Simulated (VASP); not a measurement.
# LiSe4 (Cmmm) in VASP: notebook

LiSe4 is run at these levels: PBE; tasks: relaxation of cell and atoms.

Program: VASP 6.6.1. These are calculated values, not measurements. Logs are shortened: lines on timing, memory, paths and dates and some standing lists are left out, and cuts for length are marked.

## 1. The cell of the first run

It takes space group Cmmm (No. 65, orthorhombic). Conventional cell: a = 7.509 Å, b = 9.439 Å, c = 4.335 Å, α = 90.00°, β = 90.00°, γ = 90.00°. Within 3.3 Å of Li (site symmetry mmm) lie 4 Se at 2.46 Å. Se (site symmetry m2m) has 1 Se at 2.21 Å within 2.9 Å. Within 3.1 Å of Se (site symmetry 2mm) lie 1 Se at 2.35 Å and 2 Li at 2.46 Å.

## 2. Relaxation of cell and atoms, PBE (atoms taken out)

INCAR reads:

```
ALGO = Normal
EDIFF = 1E-7
EDIFFG = -0.01
ENCUT = 600
GGA = PE
IBRION = 2
ISIF = 3
ISMEAR = 0
LASPH = T
LCHARG = F
LREAL = F
LWAVE = F
NELM = 100
NSW = 100
PREC = Accurate
SIGMA = 0.1
```

KPOINTS reads:

```
k-points
0
Gamma
  6 6 10
```

POSCAR reads:

```
LiSe4
1.0
    3.7542996637     -4.7197096965      0.0000000000
    3.7542996637      4.7197096965      0.0000000000
    0.0000000000      0.0000000000      4.3350748796
Li Se
1 4
Direct
    0.0000000000      0.0000000000      0.0000000000
    0.6170287582      0.3829712418      0.0000000000
    0.3829712418      0.6170287582      0.0000000000
    0.8437568882      0.8437568882      0.5000000000
    0.1562431118      0.1562431118      0.5000000000
```

Potentials or basis: VASP PAW PBE potentials, release 64 (Li_sv, Se).

The run is started by

```bash
$ cat potpaw_PBE.64/Li_sv/POTCAR potpaw_PBE.64/Se/POTCAR > POTCAR
$ mpirun -np 1 vasp_std > vasp.out
```

OUTCAR:

```text
EDIFF = 1E-7
   EDIFFG = -0.01
   ENCUT = 600
   GGA = PE
   IBRION = 2
   ISIF = 3
   ISMEAR = 0
   LASPH = T
   LREAL = F
   NELM = 100
   NSW = 100
   PREC = Accurate

 ion  position               nearest neighbor table
   1  0.000  0.000  0.000-   4 2.46   5 2.46   4 2.46   5 2.46
   2  0.617  0.383  0.000-   3 2.21
   3  0.383  0.617  0.000-   2 2.21
   4  0.844  0.844  0.500-   5 2.35   1 2.46   1 2.46
   5  0.156  0.156  0.500-   4 2.35   1 2.46   1 2.46

  LATTYP: Found a base centered orthorhombic cell.
 ALAT       =     7.5085993274
 B/A-ratio  =     1.2571478356
 C/A-ratio  =     0.5773480100

  Lattice vectors:

 A1 = (   3.7542996637,  -4.7197096965,   0.0000000000)
 A2 = (   3.7542996637,   4.7197096965,   0.0000000000)
 A3 = (   0.0000000000,   0.0000000000,   4.3350748796)

Analysis of symmetry for initial positions (statically):
=====================================================================
 Subroutine PRICEL returns:
 Original cell was already a primitive cell.

 Routine SETGRP: Setting up the symmetry group for a
 base centered orthorhombic supercell.

 Subroutine GETGRP returns: Found  8 space group operations
 (whereof  8 operations were pure point group operations)
 out of a pool of  8 trial point group operations.

The static configuration has the point symmetry D_2h.

Analysis of symmetry for dynamics (positions and initial velocities):
=====================================================================
 Subroutine PRICEL returns:
 Original cell was already a primitive cell.

 Routine SETGRP: Setting up the symmetry group for a
 base centered orthorhombic supercell.

 Subroutine GETGRP returns: Found  8 space group operations
 (whereof  8 operations were pure point group operations)
 out of a pool of  8 trial point group operations.

The dynamic configuration has the point symmetry D_2h.

 Subroutine INISYM returns: Found  8 space group operations
 (whereof  8 operations are pure point group operations),
 and found     1 'primitive' translations

----------------------------------------------------------------------------------------

                                     Primitive cell

  volume of cell :     153.6282

  direct lattice vectors                    reciprocal lattice vectors
     3.754299664 -4.719709696  0.000000000     0.133180631 -0.105938719  0.000000000
     3.754299664  4.719709696  0.000000000     0.133180631  0.105938719  0.000000000
     0.000000000  0.000000000  4.335074880     0.000000000  0.000000000  0.230676523

  length of vectors
     6.030789798  6.030789798  4.335074880     0.170176652  0.170176652  0.230676523

  position of ions in fractional coordinates (direct lattice)
     0.000000000  0.000000000  0.000000000
     0.617028758  0.382971242  0.000000000
     0.382971242  0.617028758  0.000000000
     0.843756888  0.843756888  0.500000000
     0.156243112  0.156243112  0.500000000

  ion indices of the primitive-cell ions
   primitive index   ion index
                 1           1
                 2           2
                 3           3
                 4           4
                 5           5

----------------------------------------------------------------------------------------

 KPOINTS: k-points

Automatic generation of k-mesh.
 Grid dimensions read from file:
 generate k-points for:    6    6   10

 Generating k-lattice:

  Cartesian coordinates                     Fractional coordinates (reciprocal lattice)
     0.022196772 -0.017656453  0.000000000     0.166666667  0.000000000  0.000000000
     0.022196772  0.017656453  0.000000000     0.000000000  0.166666667  0.000000000
     0.000000000  0.000000000  0.023067652     0.000000000  0.000000000  0.100000000

  Length of vectors
     0.028362775  0.028362775  0.023067652

  Shift w.r.t. Gamma in fractional coordinates (k-lattice)
     0.000000000  0.000000000  0.000000000

 Subroutine IBZKPT returns following result:
 ===========================================

 Found     78 irreducible k-points:

 Following reciprocal coordinates:
            Coordinates               Weight
  0.000000  0.000000  0.000000      1.000000
  0.166667  0.000000  0.000000      4.000000
  0.333333  0.000000  0.000000      4.000000
  0.500000  0.000000  0.000000      2.000000
  0.166667  0.166667  0.000000      2.000000
  0.333333  0.166667  0.000000      4.000000
[... 16 lines left out ...]
  0.333333  0.333333  0.100000      4.000000
  0.500000  0.333333  0.100000      8.000000
 [... further k-points ...]
   k-points           NKPTS =     78   k-points in BZ     NKDIM =     78   number of bands    NBANDS=     17
   number of dos      NEDOS =    301   number of ions     NIONS =      5
   total plane-waves  NPLWV =  82944
   dimension x,y,z NGX =    48 NGY =   48 NGZ =   36
   dimension x,y,z NGXF=    96 NGYF=   96 NGZF=   72
   ions per type =               1   4
   NGX,Y,Z   is equivalent  to a cutoff of  13.23, 13.23, 13.81 a.u.
   NGXF,Y,Z  is equivalent  to a cutoff of  26.46, 26.46, 27.61 a.u.
 SYSTEM =  unknown system
   PREC   = accura    normal or accurate (medium, high low for compatibility)
   ISTART =      0    job   : 0-new  1-cont  2-samecut
   ICHARG =      2    charge: 1-file 2-atom 10-const
   ISPIN  =      1    spin polarized calculation?
   LNONCOLLINEAR =      F non collinear calculations
   LSORBIT =      F    spin-orbit coupling
   LASPH  =      T    aspherical Exc in radial PAW
   ENCUT  =  600.0 eV  44.10 Ry    6.64 a.u.  12.04 12.04  8.66*2*pi/ulx,y,z
   NELM   =    100;   NELMIN=  2; NELMDL= -5     # of ELM steps
   EDIFF  = 0.1E-06   stopping-criterion for ELM
   LREAL  =      F    real-space projection
   EDIFFG = -.1E-01   stopping-criterion for IOM
   NSW    =    100    number of steps for IOM
   IBRION =      2    ionic relax: 0-MD 1-quasi-New 2-CG
   NFREE  =      1    steps in history (QN), initial steepest desc. (CG)
   ISIF   =      3    stress and relaxation
   ISYM   =      2    0-nonsym 1-usesym 2-fastsym
   POTIM  = 0.5000    time-step for ionic-motion
   TEBEG  =    0.0;   TEEND  =   0.0 temperature during run
   PSTRESS=    0.0 pullay stress
   NELECT =      27.0000    total number of electrons
   NUPDOWN=      -1.0000    fix difference up-down
   EMIN   =  10.00;   EMAX   =-10.00  energy-range for DOS
   EFERMI =   0.00;   METHOD = LEGACY
   ISMEAR =     0;   SIGMA  =   0.10  broadening in eV -4-tet -1-fermi 0-gaus
   EFERMI_NEDOS =   21; number of points for ismear=-14 and -15
   IALGO  =     38    algorithm
   IMIX   =      4    mixing-type and parameters
     AMIX     =   0.40;   BMIX     =  1.00
     AMIX_MAG =   1.60;   BMIX_MAG =  1.00
  volume/ion in A,a.u.               =      30.73       207.35
  Fermi-wavevector in a.u.,A,eV,Ry     =   0.917007  1.732891 11.441155  0.840901
  Thomas-Fermi vector in A             =   2.041927
   LORBIT       =      0    0 simple, 1 ext, 2 COOP (PROOUT), +10 PAW based schemes
   GGA     = PE    functional components
   LHFCALC =     F    Hartree Fock is set to
   AEXX    =    0.0000 exact exchange contribution
   IVDW    =     0    specifies the selected vdW correction
   LEPSILON=     F    determine dielectric tensor
   LRPA    =     F    only Hartree local field effects (RPA)
 conjugate gradient relaxation of ions
 non-spin polarized calculation
 Gauss-broadening in eV      SIGMA  =   0.10
  energy-cutoff  :      600.00
  volume of cell :      153.63
 maximum number of plane-waves:      5176
   NGX = 25   NGY = 25   NGZ = 17

--------------------------------------- Ionic step        1  -------------------------------------------

 number of electron      26.9999997 magnetization

 Free energy of the ion-electron system (eV)
  ---------------------------------------------------
  ext. energy  EPLUGINS =         0.00000000
  ---------------------------------------------------
  free energy    TOTEN  =       -15.82272276 eV

  energy without entropy =      -15.79709474  energy(sigma->0) =      -15.80990875

------------------------ aborting loop because EDIFF is reached ----------------------------------------

  FORCE on cell =-STRESS in cart. coord.  units (eV):
  Direction    XX          YY          ZZ          XY          YZ          ZX
  --------------------------------------------------------------------------------------
  -------------------------------------------------------------------------------------
  Total        0.1995949      0.1226156      0.1945813     -0.0000000      0.0000000      0.0000000
  in kB        2.0815617      1.2787500      2.0292753     -0.0000000      0.0000000      0.0000000
  external PRESSURE =       1.7965290 kB  Pullay stress =       0.0000000 kB
[... 98 lines left out ...]
  FREE ENERGIE OF THE ION-ELECTRON SYSTEM (eV)
  ---------------------------------------------------
  free  energy   TOTEN  =       -15.8230880061 eV

  energy  without entropy=      -15.7973371255  energy(sigma->0) =      -15.81021257

[... ionic steps 4 to 24 ...]

--------------------------------------- Ionic step       25  -------------------------------------------

 number of electron      27.0000006 magnetization

------------------------ aborting loop because EDIFF is reached ----------------------------------------
[... 73 lines left out ...]
--------------------------------------- Ionic step       27  -------------------------------------------

 number of electron      27.0000006 magnetization

 Free energy of the ion-electron system (eV)
  ---------------------------------------------------
  ext. energy  EPLUGINS =         0.00000000
  ---------------------------------------------------
  free energy    TOTEN  =       -15.82484195 eV

  energy without entropy =      -15.79652718  energy(sigma->0) =      -15.81068457

 E-fermi :   0.4415     XC(G=0):  -7.4526

 val. band max:        0.4373150671   @ k =   0.3333   0.1667   0.1000
 cond. band min:       0.4457804694   @ k =   0.5000   0.3333   0.4000
 fundamental gap:      0.0084654023
 Fermi energy:         0.4414653555

 k-point     1 :       0.0000    0.0000    0.0000
  band No.  band energies     occupation
      1     -45.1290      2.00000
      2     -14.2107      2.00000
      3     -13.3500      2.00000
      4     -10.5148      2.00000
      5     -10.3305      2.00000
      6      -3.6573      2.00000
[... 457 lines left out ...]
      4     -10.4974      2.00000
      5     -10.3909      2.00000
      6      -3.5775      2.00000
[... 9 lines left out ...]
     16       3.1049      0.00000
     17       3.1675      0.00000

 [... further k-points ...]

------------------------ aborting loop because EDIFF is reached ----------------------------------------

  FORCE on cell =-STRESS in cart. coord.  units (eV):
  Direction    XX          YY          ZZ          XY          YZ          ZX
  --------------------------------------------------------------------------------------
  -------------------------------------------------------------------------------------
  Total       -0.0330470     -0.0048365      0.0122847     -0.0000000      0.0000000      0.0000000
  in kB       -0.3253980     -0.0476225      0.1209616     -0.0000000      0.0000000      0.0000000
  external PRESSURE =      -0.0840196 kB  Pullay stress =       0.0000000 kB
[... 20 lines left out ...]
  FREE ENERGIE OF THE ION-ELECTRON SYSTEM (eV)
  ---------------------------------------------------
  free  energy   TOTEN  =       -15.8248419476 eV

  energy  without entropy=      -15.7965271832  energy(sigma->0) =      -15.81068457

 reached required accuracy - stopping structural energy minimisation
```

It took 23 min on 1 thread of Intel Xeon 6975P-C (Granite Rapids), shared host; peak memory 0.44 GiB.

Results:

* Free energy: -15.8248 eV
* Relaxed volume: 32.54 Å³/atom
* Relaxed cell: a = 6.233 Å, b = 6.233 Å, c = 4.348 Å, α = 90.00°, β = 90.00°, γ = 105.56°
* Space group after relaxing (to 0.1 Å): Cmmm (No. 65)
* Energy gained by relaxing: 0.4 meV/atom
* Ionic steps: 27
* Pressure after relaxing: 0.0 GPa
* Largest force after relaxing: 0.004 eV/Å
* Band gap on the k mesh: zero (an odd number of electrons rules out a gap without spin polarisation)

Forces on the atoms (eV/Å):
```
Li   0.000  0.000  0.000
Se   0.000  0.000  0.000
Se   0.000  0.000  0.000
Se  -0.004  0.000  0.000
Se   0.004  0.000  0.000
```

The path:
| step | energy change (eV) | largest force (eV/Å) | pressure (GPa) | volume (Å³) |
| --- | --- | --- | --- | --- |
| 1 | 0.0000 | 0.0418 | 0.18 | 153.63 |
| 2 | -0.0003 | 0.0647 | -0.03 | 154.40 |
| 3 | -0.0004 | 0.0384 | 0.03 | 154.15 |
| 4 | -0.0006 | 0.0298 | 0.04 | 154.50 |
| 5 | -0.0007 | 0.0308 | 0.04 | 154.73 |
| 6 | -0.0008 | 0.0059 | 0.02 | 155.03 |
| 7 | -0.0008 | 0.0184 | 0.01 | 155.18 |
| 8 | -0.0009 | 0.0139 | 0.01 | 155.29 |
| 9 | -0.0009 | 0.0076 | 0.01 | 155.62 |
| 10 | -0.0010 | 0.0248 | 0.01 | 156.28 |
| 11 | -0.0010 | 0.0216 | 0.01 | 156.33 |
| 12 | -0.0011 | 0.0106 | -0.01 | 156.51 |
| 13 | -0.0011 | 0.0103 | -0.04 | 156.87 |
| 14 | -0.0012 | 0.0518 | -0.09 | 157.58 |
| 15 | -0.0012 | 0.0390 | -0.07 | 157.36 |
| 16 | -0.0012 | 0.0376 | -0.07 | 157.49 |
| 17 | -0.0014 | 0.0321 | -0.06 | 157.89 |
| 18 | -0.0016 | 0.0202 | -0.05 | 158.69 |
| 19 | -0.0018 | 0.0283 | -0.02 | 160.30 |
| 20 | -0.0017 | 0.0796 | 0.06 | 163.50 |
| 21 | -0.0019 | 0.0408 | 0.01 | 161.50 |
| 22 | -0.0020 | 0.0258 | -0.02 | 162.09 |
| 23 | -0.0020 | 0.0179 | -0.05 | 162.57 |
| 24 | -0.0020 | 0.0178 | -0.04 | 162.48 |
| 25 | -0.0020 | 0.0124 | -0.03 | 162.54 |
| 26 | -0.0021 | 0.0160 | -0.01 | 162.70 |
| 27 | -0.0021 | 0.0038 | -0.01 | 162.72 |

Final structure:
```cif
data_structure
_symmetry_space_group_name_H-M 'P 1'
_symmetry_Int_Tables_number 1
_cell_length_a 6.2327
_cell_length_b 6.2327
_cell_length_c 4.3480
_cell_angle_alpha 90.000
_cell_angle_beta 90.000
_cell_angle_gamma 105.560
_cell_volume 162.72
loop_
_atom_site_label
_atom_site_type_symbol
_atom_site_fract_x
_atom_site_fract_y
_atom_site_fract_z
_atom_site_occupancy
Li1 Li 0.00000 0.00000 0.00000 1
Se1 Se 0.61131 0.38869 0.00000 1
Se2 Se 0.38869 0.61131 0.00000 1
Se3 Se 0.84425 0.84425 0.50000 1
Se4 Se 0.15575 0.15575 0.50000 1
```

Levels at points of the mesh, in eV from the Fermi level:
```tsv
k point	band 11	band 12	band 13	band 14	band 15	band 16	band 17
(0.00, 0.00, 0.00)	-1.93	-1.56	-0.15	0.34	0.90	2.94	3.21
(0.50, 0.00, 0.00)	-1.75	-0.33	0.02	0.23	0.29	2.01	2.52
(0.50, 0.50, 0.00)	-2.04	-0.78	-0.18	0.22	0.83	2.79	2.86
(0.00, 0.00, 0.50)	-2.02	-0.60	-0.45	-0.39	-0.29	2.38	2.68
(0.50, 0.00, 0.50)	-1.80	-1.45	-1.22	-0.15	0.52	3.11	3.23
(0.50, 0.50, 0.50)	-1.97	-0.25	-0.19	-0.03	0.15	2.37	2.46
```

Caveat: the cell differs from its parent crystal (atoms taken out); the cutoff is under 1.25 times the usual one of these potentials, so pressure, stress and relaxed cells hold a basis-set (Pulay) error; an odd number of electrons without spin polarisation forces a metal; a magnetic or distorted state may lie lower.

## 3. Relaxation of cell and atoms, PBE (atoms taken out)

INCAR reads:

```
PREC = Accurate
ENCUT = 600
EDIFF = 1E-7
ISMEAR = 0
SIGMA = 0.1
LREAL = False
LASPH = True
NELM = 80
ALGO = Normal
ISIF = 3
LWAVE = False
LCHARG = False
GGA = PE
IBRION = 2
NSW = 100
EDIFFG = -0.01
```

KPOINTS reads:

```
Automatic mesh
0
Gamma
  6 6 10
```

POSCAR reads:

```
LiSe4
1.0
    3.7642700741     -5.0096405088      0.0000000000
    3.7642700741      5.0096405088      0.0000000000
    0.0000000000      0.0000000000      4.3495387878
Li Se
1 4
Direct
    0.0000000000      0.0000000000      0.0000000000
    0.6101740447      0.3898259553      0.0000000000
    0.3898259553      0.6101740447      0.0000000000
    0.8441983585      0.8441983585      0.5000000000
    0.1558016415      0.1558016415      0.5000000000
```

Potentials or basis: VASP PAW PBE potentials, release 64 (Li_sv, Se).

The run is started by

```bash
$ cat potpaw_PBE.64/Li_sv/POTCAR potpaw_PBE.64/Se/POTCAR > POTCAR
$ mpirun -np 1 vasp_std > vasp.out
```

Wall time 4.6 min (1 thread of Intel Xeon 6975P-C (Granite Rapids), shared host); peak memory 0.46 GiB.

It converged, with:

- Free energy: -15.8260 eV
- Relaxed volume: 32.83 Å³/atom
- Relaxed cell: a = 6.268 Å, b = 6.268 Å, c = 4.350 Å, α = 90.00°, β = 90.00°, γ = 106.16°
- Space group after relaxing (to 0.1 Å): Cmmm (No. 65)
- Energy gained by relaxing: 0.0 meV/atom
- Ionic steps: 4
- Pressure after relaxing: 0.0 GPa
- Largest force after relaxing: 0.009 eV/Å
- Band gap on the k mesh: zero (an odd number of electrons rules out a gap without spin polarisation)

Forces in eV/Å, atoms in the order of the input:
```
Li   0.000  0.000  0.000
Se   0.000  0.002  0.000
Se   0.000 -0.002  0.000
Se  -0.009  0.000  0.000
Se   0.009  0.000  0.000
```

Final structure:
```
Li Se
1.0
     3.76531   -5.01123    0.00000
     3.76531    5.01123    0.00000
     0.00000    0.00000    4.34986
Li Se
1 4
Direct
  0.00000 0.00000 0.00000
  0.61027 0.38973 0.00000
  0.38973 0.61027 0.00000
  0.84410 0.84410 0.50000
  0.15590 0.15590 0.50000
```

Levels at points of the mesh, in eV from the Fermi level:
```csv
k point,band 11,band 12,band 13,band 14,band 15,band 16,band 17
"(0.00, 0.00, 0.00)",-1.93,-1.54,-0.15,0.34,0.90,2.94,3.21
"(0.50, 0.00, 0.00)",-1.74,-0.33,0.02,0.23,0.29,2.01,2.53
"(0.50, 0.50, 0.00)",-2.03,-0.80,-0.19,0.23,0.84,2.78,2.86
"(0.00, 0.00, 0.50)",-2.01,-0.59,-0.43,-0.38,-0.27,2.39,2.71
"(0.50, 0.00, 0.50)",-1.79,-1.45,-1.22,-0.15,0.53,3.11,3.24
"(0.50, 0.50, 0.50)",-1.96,-0.26,-0.19,-0.04,0.14,2.38,2.48
```

Caveat: the cell differs from its parent crystal (atoms taken out); the cutoff is under 1.25 times the usual one of these potentials, so pressure, stress and relaxed cells hold a basis-set (Pulay) error; an odd number of electrons without spin polarisation forces a metal; a magnetic or distorted state may lie lower.

The gap in the log of VASP goes by the Fermi energy; the results here count the filled bands.